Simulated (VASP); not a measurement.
Set up this calculation in VASP 6.6.1, as the native input.

* Task: single point
* Functional: PBEsol
* Potentials or basis: VASP PAW PBE potentials, release 64 (I)
* Cutoff: 500 eV
* k mesh: 4 × 4 × 4
* Occupations: methfessel-paxton, width 0.1 eV
* Spin: no spin polarisation
* Dipole correction: no
* Further INCAR settings: ALGO = Normal; EDIFF = 1e-06; NBANDS = 22

The structure of I lies in POSCAR:

```
I
1.0
    7.5838790000      0.0000000000      0.0000000000
    0.0000000000      7.5838790000      0.0000000000
    0.0000000000      0.0000000000      4.6194580000
I
4
Direct
    0.2959750000      0.2959750000      0.0000000000
    0.7040250000      0.7040250000      0.0000000000
    0.7959750000      0.2040250000      0.5000000000
    0.2040250000      0.7959750000      0.5000000000
```

The input as run:

INCAR

```
SYSTEM = I
ALGO     = Normal         ! electronic algorithm
EDIFF    = 1E-6           ! SCF threshold, eV
ENCUT    = 500            ! plane-wave cutoff, eV
GGA      = PS             ! functional
GGA_COMPAT= .FALSE.      
ISIF     = 2              ! what is computed and relaxed
ISMEAR   = 1              ! smearing method
LASPH    = .TRUE.         ! aspherical terms in the spheres
LCHARG   = .FALSE.        ! write CHGCAR
LREAL    = .FALSE.        ! projectors in reciprocal space
LWAVE    = .FALSE.        ! write WAVECAR
NBANDS   = 22             ! bands
NELM     = 120            ! most SCF steps
PREC     = Accurate       ! precision mode
SIGMA    = 0.1            ! smearing width, eV
```

KPOINTS

```
k-points
0
G
  4 4 4
  0 0 0
```

Potentials or basis: VASP PAW PBE potentials, release 64 (I).

Run with:

```console
$ cat potpaw_PBE.64/I/POTCAR > POTCAR
$ mpirun -np 1 vasp_std > vasp.out
```

Results of the run:

| Item | Value |
| --- | --- |
| Pressure | -2.7 GPa |
| Largest force | 0.108 eV/Å |
| Band gap on the k mesh | zero (bands 14 and 15 overlap by 0.45 eV) |

Caveat: the PAW data sets were made with another functional, which shifts forces and pressure a little; spin-orbit coupling is left out, which moves the levels of the heavy elements; this functional lacks dispersion, which binds layers or chains, so the pressure and a relaxed spacing across them are unreliable.

Run time: 2.3 min on 1 thread of Intel Xeon 8481C (shared host), peak memory 0.34 GiB.
